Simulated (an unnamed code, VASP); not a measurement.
**Li3V in VASP and in the unnamed code**

File INCAR:

```
SYSTEM = Li3V
PREC = Accurate
ENCUT = 600
EDIFF = 1E-6
ISMEAR = 0
SIGMA = 0.1
LREAL = .FALSE.
LASPH = .TRUE.
NELM = 150
ALGO = Normal
ISIF = 3
LWAVE = .FALSE.
LCHARG = .FALSE.
ISPIN = 2
MAGMOM = 0.16 0.16 0.16 2.87
LORBIT = 11
LMAXMIX = 4
GGA = PE
IBRION = 2
NSW = 90
EDIFFG = -0.04
```

The input KPOINTS:

```
Automatic mesh
0
G
  6 6 6
  0 0 0
```

Contents of POSCAR:

```
Li3V
1.0
    3.6377425814      0.0000000000      0.0000000000
    0.0000000000      3.6377425814      0.0000000000
    0.0000000000      0.0000000000      3.6377425814
Li V
3 1
Direct
    0.0000000000      0.5000000000      0.5000000000
    0.5000000000      0.0000000000      0.5000000000
    0.5000000000      0.5000000000      0.0000000000
    0.0000000000      0.0000000000      0.0000000000
```

Input for the unnamed code:

```yaml
crystal:
  lattice:
    - [3.6377425814, 0.0, 0.0]
    - [0.0, 3.6377425814, 0.0]
    - [0.0, 0.0, 3.6377425814]
  atoms:
    - { symbol: Li, position: [0.0, 0.5, 0.5], spin: 0.16 }
    - { symbol: Li, position: [0.5, 0.0, 0.5], spin: 0.16 }
    - { symbol: Li, position: [0.5, 0.5, 0.0], spin: 0.16 }
    - { symbol: V, position: [0.0, 0.0, 0.0], spin: 2.87 }
basis:
  ecutwfc: 420
kpoints:
  mp_grid: { grid: [6, 6, 6] }
hamiltonian:
  xc: pbe
scf:
  occupations: { method: gaussian, width: 0.1 }
  lower_state_search: "off"
output:
  forces: true
  stress: true
  eigenvalues: true
  populations: true
magnetization:
  spin_polarized: true
relax:
  adjacent_minimum: "off"
  f_tol: 0.04
  max_steps: 70
  cell: { stress_tol: 0.4 }
```

Alike in both runs: task relaxation of cell and atoms; functional PBE; k mesh 6 × 6 × 6; occupations gaussian, width 0.1 eV; collinear spin.

|  | VASP | unnamed code |
| --- | --- | --- |
| version | VASP 6.6.1 | unnamed code |
| potentials or method | VASP PAW PBE potentials, release 64 (Li_sv, V_sv), cutoff 600 eV | scalar-relativistic, plane waves, PAW |
| valence electrons in the cell | 22 | 22 |

VASP gave:

| Property | Result |
| --- | --- |
| gap on the k mesh at the Fermi level, each at its own relaxed structure (eV) | none |
| net moment per atom (μB) | 1.00 |
| size of the moment on the site where the two differ most (μB) | 0.02 |
| relaxed volume (Å³/atom) | 17.17 |
| relaxed cell length with the largest relative difference (Å) | 4.095 |

Q: Estimate the unnamed code's values.

A: gap on the k mesh at the Fermi level, each at its own relaxed structure (eV): none; net moment per atom (μB): 1.00; size of the moment on the site where the two differ most (μB): 0.10; relaxed volume (Å³/atom): 17.41; relaxed cell length with the largest relative difference (Å): 4.114.

Site moments also hang on the region over which each program counts them. A gap of «none» marks a metal or a gap that the smearing closes.

Noted on VASP's run: the cutoff is short for stress, so the pressure is rough; the volume moved by over 15 %.

Cost of the runs:

|  | VASP | unnamed code |
| --- | --- | --- |
| wall time | not given | 19 s |
| run on | 1 core | 1 thread |
| processor | Intel Xeon 6975P-C (Granite Rapids) | Arm Neoverse V2 |
| launch command | `mpirun -np 1 vasp_std > vasp.out` | `dft run input.yaml --threads 1 --pin off --max-ram 2560MiB --backend cpu --events-out ev --progress --plain --runs-dir out` |

Each time is that of a single run on a shared host, so it is rough. The unnamed code's time covers its whole relaxation, of 7 steps. The unnamed code was a development build. These times show the scale of the cost.
